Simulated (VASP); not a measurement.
# TiC12 (P6/mmm) in VASP: a series of runs

The runs below take TiC12 through single point, relaxation of cell and atoms, with PBE+D3(BJ).

Everything below comes from runs of VASP 6.6.1. Logs are shortened: lines on timing, memory, paths and dates and some standing lists are left out, and cuts for length are marked.

## Step 1: The cell of the first run

It takes space group P6/mmm (No. 191, hexagonal). The conventional cell has a = 4.303 Å, b = 4.303 Å, c = 7.064 Å, α = 90.00°, β = 90.00°, γ = 120.00°. Within 3.1 Å of Ti (site symmetry 6/mmm) lie 12 C at 2.35 Å. Within 1.9 Å of C (site symmetry m) lie 3 C at 1.43 to 1.44 Å.

## Step 2: Single point, PBE+D3(BJ)

The input, INCAR:

```
PREC     = Accurate       # precision mode
ENCUT    = 520            # plane-wave cutoff, eV
EDIFF    = 1E-7           # SCF threshold, eV
ISMEAR   = 0              # smearing method
SIGMA    = 0.1            # smearing width, eV
LREAL    = False          # projectors in reciprocal space
LASPH    = True           # aspherical terms in the spheres
NELM     = 100            # most SCF steps
ALGO     = Normal         # electronic algorithm
ISIF     = 2              # what is computed and relaxed
LWAVE    = False          # write WAVECAR
LCHARG   = False          # write CHGCAR
GGA      = PE             # functional
IVDW     = 12             # dispersion correction
NBANDS   = 42             # bands
```

The input, KPOINTS:

```
Automatic mesh
0
Gamma
  6 6 4
```

The input, POSCAR:

```
TiC12
1.0
    4.3026803145      0.0000000000      0.0000000000
   -2.1513401572      3.7262304567      0.0000000000
    0.0000000000      0.0000000000      7.0642074825
Ti C
1 12
Direct
    0.0000000000      0.0000000000      0.0000000000
    0.0000000000      0.6676266565      0.7358300974
    0.6676266565      0.0000000000      0.7358300974
    0.3323733435      0.3323733435      0.7358300974
    0.6676266565      0.6676266565      0.7358300974
    0.3323733435      0.0000000000      0.7358300974
    0.0000000000      0.3323733435      0.7358300974
    0.0000000000      0.6676266565      0.2641699026
    0.6676266565      0.0000000000      0.2641699026
    0.3323733435      0.3323733435      0.2641699026
    0.6676266565      0.6676266565      0.2641699026
    0.3323733435      0.0000000000      0.2641699026
    0.0000000000      0.3323733435      0.2641699026
```

Potentials or basis: VASP PAW PBE potentials, release 64 (Ti_sv, C).

The run is started by

```bash
cat potpaw_PBE.64/Ti_sv/POTCAR potpaw_PBE.64/C/POTCAR > POTCAR
mpirun -np 1 vasp_std > vasp.out
```

OUTCAR:

```text
PREC = Accurate
   ENCUT = 520
   EDIFF = 1E-7
   ISMEAR = 0
   LREAL = False
   LASPH = True
   NELM = 100
   ISIF = 2
   GGA = PE
   IVDW = 12
 IVDW          = 12

 ion  position               nearest neighbor table
   1  0.000  0.000  0.000-   2 2.35   7 2.35   8 2.35  13 2.35   6 2.35   9 2.35  12 2.35   3 2.35
                            10 2.35  11 2.35   4 2.35   5 2.35
   2  0.000  0.668  0.736-   5 1.43   6 1.43   7 1.44   1 2.35
   3  0.668  0.000  0.736-   5 1.43   7 1.43   6 1.44   1 2.35
   4  0.332  0.332  0.736-   6 1.43   7 1.43   5 1.44   1 2.35
   5  0.668  0.668  0.736-   3 1.43   2 1.43   4 1.44   1 2.35
   6  0.332  0.000  0.736-   4 1.43   2 1.43   3 1.44   1 2.35
   7  0.000  0.332  0.736-   4 1.43   3 1.43   2 1.44   1 2.35
   8  0.000  0.668  0.264-  11 1.43  12 1.43  13 1.44   1 2.35
   9  0.668  0.000  0.264-  11 1.43  13 1.43  12 1.44   1 2.35
  10  0.332  0.332  0.264-  12 1.43  13 1.43  11 1.44   1 2.35
  11  0.668  0.668  0.264-   9 1.43   8 1.43  10 1.44   1 2.35
  12  0.332  0.000  0.264-  10 1.43   8 1.43   9 1.44   1 2.35
  13  0.000  0.332  0.264-  10 1.43   9 1.43   8 1.44   1 2.35

  LATTYP: Found a hexagonal cell.
 ALAT       =     4.3026803145
 C/A-ratio  =     1.6418155582

  Lattice vectors:

 A1 = (   4.3026803145,   0.0000000000,   0.0000000000)
 A2 = (  -2.1513401572,   3.7262304567,   0.0000000000)
 A3 = (   0.0000000000,   0.0000000000,   7.0642074825)

Analysis of symmetry for initial positions (statically):
=====================================================================
 Subroutine PRICEL returns:
 Original cell was already a primitive cell.

 Routine SETGRP: Setting up the symmetry group for a
 hexagonal supercell.

 Subroutine GETGRP returns: Found 24 space group operations
 (whereof 24 operations were pure point group operations)
 out of a pool of 24 trial point group operations.

The static configuration has the point symmetry D_6h.

Analysis of symmetry for dynamics (positions and initial velocities):
=====================================================================
 Subroutine PRICEL returns:
 Original cell was already a primitive cell.

 Routine SETGRP: Setting up the symmetry group for a
 hexagonal supercell.

 Subroutine GETGRP returns: Found 24 space group operations
 (whereof 24 operations were pure point group operations)
 out of a pool of 24 trial point group operations.

The dynamic configuration has the point symmetry D_6h.

 Subroutine INISYM returns: Found 24 space group operations
 (whereof 24 operations are pure point group operations),
 and found     1 'primitive' translations

----------------------------------------------------------------------------------------

                                     Primitive cell

  volume of cell :     113.2589

  direct lattice vectors                    reciprocal lattice vectors
     4.302680314  0.000000000  0.000000000     0.232413270  0.134183864  0.000000000
    -2.151340157  3.726230457  0.000000000     0.000000000  0.268367728  0.000000000
     0.000000000  0.000000000  7.064207482     0.000000000  0.000000000  0.141558696

  length of vectors
     4.302680314  4.302680314  7.064207482     0.268367728  0.268367728  0.141558696

  position of ions in fractional coordinates (direct lattice)
     0.000000000  0.000000000  0.000000000
     0.000000000  0.667626656  0.735830097
     0.667626656  0.000000000  0.735830097
     0.332373344  0.332373344  0.735830097
     0.667626656  0.667626656  0.735830097
     0.332373344  0.000000000  0.735830097
     0.000000000  0.332373344  0.735830097
     0.000000000  0.667626656  0.264169903
     0.667626656  0.000000000  0.264169903
     0.332373344  0.332373344  0.264169903
     0.667626656  0.667626656  0.264169903
     0.332373344  0.000000000  0.264169903
     0.000000000  0.332373344  0.264169903

  ion indices of the primitive-cell ions
   primitive index   ion index
                 1           1
                 2           2
                 3           3
                 4           4
                 5           5
                 6           6
                 7           7
                 8           8
                 9           9
                10          10
                11          11
                12          12
                13          13

----------------------------------------------------------------------------------------

 KPOINTS: Automatic mesh

Automatic generation of k-mesh.
 Grid dimensions read from file:
 generate k-points for:    6    6    4

 Generating k-lattice:

  Cartesian coordinates                     Fractional coordinates (reciprocal lattice)
     0.038735545  0.022363977  0.000000000     0.166666667  0.000000000  0.000000000
     0.000000000  0.044727955  0.000000000     0.000000000  0.166666667  0.000000000
     0.000000000  0.000000000  0.035389674     0.000000000  0.000000000  0.250000000

  Length of vectors
     0.044727955  0.044727955  0.035389674

  Shift w.r.t. Gamma in fractional coordinates (k-lattice)
     0.000000000  0.000000000  0.000000000

 Subroutine IBZKPT returns following result:
 ===========================================

 Found     21 irreducible k-points:

 Following reciprocal coordinates:
            Coordinates               Weight
  0.000000  0.000000  0.000000      1.000000
  0.166667  0.000000  0.000000      6.000000
  0.333333  0.000000  0.000000      6.000000
  0.500000  0.000000  0.000000      3.000000
  0.166667  0.166667  0.000000      6.000000
  0.333333  0.166667  0.000000     12.000000
[... 13 lines left out ...]
  0.333333  0.166667  0.500000     12.000000
  0.333333  0.333333  0.500000      2.000000
   k-points           NKPTS =     21   k-points in BZ     NKDIM =     21   number of bands    NBANDS=     42
   number of dos      NEDOS =    301   number of ions     NIONS =     13
   total plane-waves  NPLWV =  55296
   dimension x,y,z NGX =    32 NGY =   32 NGZ =   54
   dimension x,y,z NGXF=    64 NGYF=   64 NGZF=  108
   ions per type =               1  12
   NGX,Y,Z   is equivalent  to a cutoff of  12.36, 12.36, 12.71 a.u.
   NGXF,Y,Z  is equivalent  to a cutoff of  24.73, 24.73, 25.42 a.u.
 SYSTEM =  unknown system
   PREC   = accura    normal or accurate (medium, high low for compatibility)
   ISTART =      0    job   : 0-new  1-cont  2-samecut
   ICHARG =      2    charge: 1-file 2-atom 10-const
   ISPIN  =      1    spin polarized calculation?
   LNONCOLLINEAR =      F non collinear calculations
   LSORBIT =      F    spin-orbit coupling
   LASPH  =      T    aspherical Exc in radial PAW
   ENCUT  =  520.0 eV  38.22 Ry    6.18 a.u.   8.00  8.00 13.13*2*pi/ulx,y,z
   NELM   =    100;   NELMIN=  2; NELMDL= -5     # of ELM steps
   EDIFF  = 0.1E-06   stopping-criterion for ELM
   LREAL  =      F    real-space projection
   EDIFFG = 0.1E-05   stopping-criterion for IOM
   NSW    =      0    number of steps for IOM
   IBRION =     -1    ionic relax: 0-MD 1-quasi-New 2-CG
   NFREE  =      0    steps in history (QN), initial steepest desc. (CG)
   ISIF   =      2    stress and relaxation
   ISYM   =      2    0-nonsym 1-usesym 2-fastsym
   POTIM  = 0.5000    time-step for ionic-motion
   TEBEG  =    0.0;   TEEND  =   0.0 temperature during run
   PSTRESS=    0.0 pullay stress
   NELECT =      60.0000    total number of electrons
   NUPDOWN=      -1.0000    fix difference up-down
   EMIN   =  10.00;   EMAX   =-10.00  energy-range for DOS
   EFERMI =   0.00;   METHOD = LEGACY
   ISMEAR =     0;   SIGMA  =   0.10  broadening in eV -4-tet -1-fermi 0-gaus
   EFERMI_NEDOS =   21; number of points for ismear=-14 and -15
   IALGO  =     38    algorithm
   IMIX   =      4    mixing-type and parameters
     AMIX     =   0.40;   BMIX     =  1.00
     AMIX_MAG =   1.60;   BMIX_MAG =  1.00
  volume/ion in A,a.u.               =       8.71        58.79
  Fermi-wavevector in a.u.,A,eV,Ry     =   1.324650  2.503226 23.874113  1.754698
  Thomas-Fermi vector in A             =   2.454169
   LORBIT       =      0    0 simple, 1 ext, 2 COOP (PROOUT), +10 PAW based schemes
   GGA     = PE    functional components
   LHFCALC =     F    Hartree Fock is set to
   AEXX    =    0.0000 exact exchange contribution
   IVDW    =    12    specifies the selected vdW correction
   LEPSILON=     F    determine dielectric tensor
   LRPA    =     F    only Hartree local field effects (RPA)
 non-spin polarized calculation
 Gauss-broadening in eV      SIGMA  =   0.10
  energy-cutoff  :      520.00
  volume of cell :      113.26
 maximum number of plane-waves:      3078
   NGX = 17   NGY = 17   NGZ = 27

 number of electron      59.9999996 magnetization

 Free energy of the ion-electron system (eV)
  ---------------------------------------------------
  ext. energy  EPLUGINS =         0.00000000
  ---------------------------------------------------
  free energy    TOTEN  =      -117.02627613 eV

  energy without entropy =     -116.99393381  energy(sigma->0) =     -117.01010497

 E-fermi :   6.9225     XC(G=0): -10.9244

 val. band max:        6.9183631538   @ k =   0.1667   0.1667   0.5000
 cond. band min:       6.9306876263   @ k =   0.1667   0.0000   0.2500
 fundamental gap:      0.0123244724
 Fermi energy:         6.9225459267

 k-point     1 :       0.0000    0.0000    0.0000
  band No.  band energies     occupation
      1     -50.6157      2.00000
      2     -27.3186      2.00000
      3     -26.8017      2.00000
      4     -26.8016      2.00000
      5     -13.7300      2.00000
      6     -13.3584      2.00000
[... 34 lines left out ...]
     41      14.2539      0.00000
     42      14.2539      0.00000
[... 859 lines left out ...]
      2     -27.3150      2.00000
      3     -26.8083      2.00000
      4     -26.8083      2.00000
      5     -11.3152      2.00000
      6     -11.1186      2.00000
[... 34 lines left out ...]
     41      12.9540      0.00000
     42      12.9581      0.00000

------------------------ aborting loop because EDIFF is reached ----------------------------------------

 Edisp (eV)   -2.11846

 E8    (eV) :    -0.6889

  FORCE on cell =-STRESS in cart. coord.  units (eV):
  Direction    XX          YY          ZZ          XY          YZ          ZX
  --------------------------------------------------------------------------------------
  -------------------------------------------------------------------------------------
  Total       0.36881     0.36881    -0.01980     0.00000    -0.00000    -0.00000
  in kB       5.21724     5.21724    -0.28009     0.00000    -0.00000    -0.00000
  external pressure =        3.38 kB  Pullay stress =        0.00 kB

 VOLUME and BASIS-vectors are now :
 -----------------------------------------------------------------------------
  energy-cutoff  :      520.00
  volume of cell :      113.26
      direct lattice vectors                 reciprocal lattice vectors
     4.302680314  0.000000000  0.000000000     0.232413270  0.134183864  0.000000000
    -2.151340157  3.726230457  0.000000000     0.000000000  0.268367728  0.000000000
     0.000000000  0.000000000  7.064207482     0.000000000  0.000000000  0.141558696

 POSITION                                       TOTAL-FORCE (eV/Angst)
 -----------------------------------------------------------------------------------
      0.00000      0.00000      0.00000         0.000000      0.000000      0.000000
     -1.43629      2.48773      5.19806         0.021732     -0.037641     -0.015672
      2.87258      0.00000      5.19806        -0.043464      0.000000     -0.015672
      0.71505      1.23850      5.19806         0.021732      0.037641     -0.015672
      1.43629      2.48773      5.19806        -0.021732     -0.037641     -0.015672
      1.43010      0.00000      5.19806         0.043464      0.000000     -0.015672
     -0.71505      1.23850      5.19806        -0.021732      0.037641     -0.015672
     -1.43629      2.48773      1.86615         0.021732     -0.037641      0.015672
      2.87258      0.00000      1.86615        -0.043464      0.000000      0.015672
      0.71505      1.23850      1.86615         0.021732      0.037641      0.015672
      1.43629      2.48773      1.86615        -0.021732     -0.037641      0.015672
      1.43010      0.00000      1.86615         0.043464      0.000000      0.015672
     -0.71505      1.23850      1.86615        -0.021732      0.037641      0.015672
 -----------------------------------------------------------------------------------
    total drift:                                0.000000      0.000000     -0.000000

  FREE ENERGIE OF THE ION-ELECTRON SYSTEM (eV)
  ---------------------------------------------------
  free  energy   TOTEN  =      -119.1447376811 eV

  energy  without entropy=     -119.1123953585  energy(sigma->0) =     -119.12856652
```

Wall time 53 s (1 thread of Intel Xeon 6975P-C (Granite Rapids), shared host); peak memory 0.26 GiB.

What came out:

```yaml
Free_energy: -119.1447 eV
Pressure: 0.3 GPa
Largest_force: 0.046 eV/Å
Band_gap_on_the_k_mesh: zero (bands 30 and 31 overlap by 1.63 eV)
Dispersion_energy_per_atom: -0.163 eV
```

Forces in eV/Å, atoms in the order of the input:
```
Ti   0.000  0.000  0.000
C    0.022 -0.038 -0.016
C   -0.043  0.000 -0.016
C    0.022  0.038 -0.016
C   -0.022 -0.038 -0.016
C    0.043  0.000 -0.016
C   -0.022  0.038 -0.016
C    0.022 -0.038  0.016
C   -0.043  0.000  0.016
C    0.022  0.038  0.016
C   -0.022 -0.038  0.016
C    0.043  0.000  0.016
C   -0.022  0.038  0.016
```

Stress tensor (GPa, compression positive):
```
 0.52  0.00  0.00
 0.00  0.52  0.00
 0.00  0.00 -0.03
```

(Continued in part 2 of 2.)

The gap in the log of VASP goes by the Fermi energy; the results here count the filled bands.